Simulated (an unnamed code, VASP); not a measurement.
# La2LuN3: VASP beside the unnamed code

```
CELL_PARAMETERS angstrom
4.49035 0.00000 0.00000
0.00000 4.49035 0.00000
0.00000 0.00000 5.97186
ATOMIC_POSITIONS crystal
La 0.50000 0.50000 0.28822
La 0.50000 0.50000 0.71178
Lu 0.00000 0.00000 0.00000
N 0.00000 0.00000 0.72104
N 0.00000 0.00000 0.27896
N 0.50000 0.50000 0.00000
```

Alike in both runs: task relaxation of cell and atoms; functional PBE; k mesh 4 × 4 × 4; occupations gaussian, width 0.1 eV; no spin polarisation.

|  | VASP | unnamed code |
| --- | --- | --- |
| version | VASP 6.6.1 | unnamed code |
| potentials or method | VASP PAW PBE potentials, release 64 (La, Lu, N) | scalar-relativistic, plane waves, PAW |
| plane-wave cutoff (eV) | 600 | 420 |
| valence electrons in the cell | 62 | 62 |

The unnamed code gave:

- gap on the k mesh at the Fermi level, each at its own relaxed structure (eV): none
- relaxed volume (Å³/atom): 20.80
- relaxed length of the cell vector where the two differ most in proportion (Å): 9.851

Task: Estimate VASP's values.

Result: gap on the k mesh at the Fermi level, each at its own relaxed structure (eV): none; relaxed volume (Å³/atom): 18.25; relaxed length of the cell vector where the two differ most in proportion (Å): 8.653.

A gap of «none» marks a metal or a gap that the smearing closes. One of these differences is far larger than is usual between the two programs; its cause wasn't traced.

Neither program's run includes spin-orbit coupling.

Cost of the runs:

- unnamed code: 6.5 min of wall time on 1 thread of an Arm Neoverse N1, started by `dft run input.yaml --threads 1 --pin off --max-ram 2560MiB --backend cpu --events-out ev --progress --plain --runs-dir out`.

Each run was timed once on a shared host, so it is rough. The unnamed code's time covers its whole relaxation, of 22 steps. The unnamed code was a development build. These times show the scale of the cost.
